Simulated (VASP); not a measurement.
Set up this calculation in VASP 6.6.1, as the native input.

```
Task                   : relaxation of cell and atoms
Functional             : PBE
Potentials or basis    : VASP PAW PBE potentials, release 64 (Si, C)
Cutoff                 : 600 eV
k mesh                 : 12 × 12 × 4
Occupations            : gaussian, width 0.1 eV
Spin                   : no spin polarisation
Dipole correction      : no
Further INCAR settings : ALGO = Normal; EDIFF = 1e-06; IBRION = 2; EDIFFG = -0.01; NSW = 100; ISIF = 3
```

The structure of Si3C2 lies in POSCAR:

```
Si3C2
1.0
    3.0987734086      0.0000000000      0.0000000000
   -1.5493867043      2.6836164924      0.0000000000
    0.0000000000      0.0000000000     16.3816035206
Si C
6 4
Direct
    0.3333333333      0.6666666667      0.2500000000
    0.3333333333      0.6666666667      0.5808264937
    0.3333333333      0.6666666667      0.9191735063
    0.6666666667      0.3333333333      0.0808264937
    0.6666666667      0.3333333333      0.4191735063
    0.6666666667      0.3333333333      0.7500000000
    0.3333333333      0.6666666667      0.0833830195
    0.3333333333      0.6666666667      0.4166169805
    0.6666666667      0.3333333333      0.5833830195
    0.6666666667      0.3333333333      0.9166169805
```

One way to write it, as run:

INCAR

```
SYSTEM = Si3C2
PREC = Accurate
ENCUT = 600
EDIFF = 1E-6
ISMEAR = 0
SIGMA = 0.1
LREAL = .FALSE.
LASPH = .TRUE.
NELM = 80
ALGO = Normal
ISIF = 3
LWAVE = .FALSE.
LCHARG = .FALSE.
GGA = PE
IBRION = 2
NSW = 100
EDIFFG = -0.01
```

KPOINTS

```
Automatic mesh
0
G
  12 12 4
  0 0 0
```

Potentials or basis: VASP PAW PBE potentials, release 64 (Si, C).

Command:

```sh
$ cat potpaw_PBE.64/Si/POTCAR potpaw_PBE.64/C/POTCAR > POTCAR
$ mpirun -np 1 vasp_std > vasp.out
```

Results of the run:

* Relaxed volume: 13.36 Å³/atom
* Relaxed cell: a = 3.113 Å, b = 3.113 Å, c = 15.912 Å, α = 90.00°, β = 90.00°, γ = 120.00°
* Space group after relaxing (to 0.1 Å): P6_3/mmc (No. 194)
* Energy gained by relaxing: 12.3 meV/atom
* Ionic steps: 26
* Pressure after relaxing: 0.0 GPa
* Largest force after relaxing: 0.006 eV/Å
* Band gap on the k mesh: zero (bands 20 and 21 overlap by 4.11 eV)

It took 28 min on 1 thread of Intel(R) Xeon(R) 6975P-C (Granite Rapids), on a shared host, peak memory 0.46 GiB.
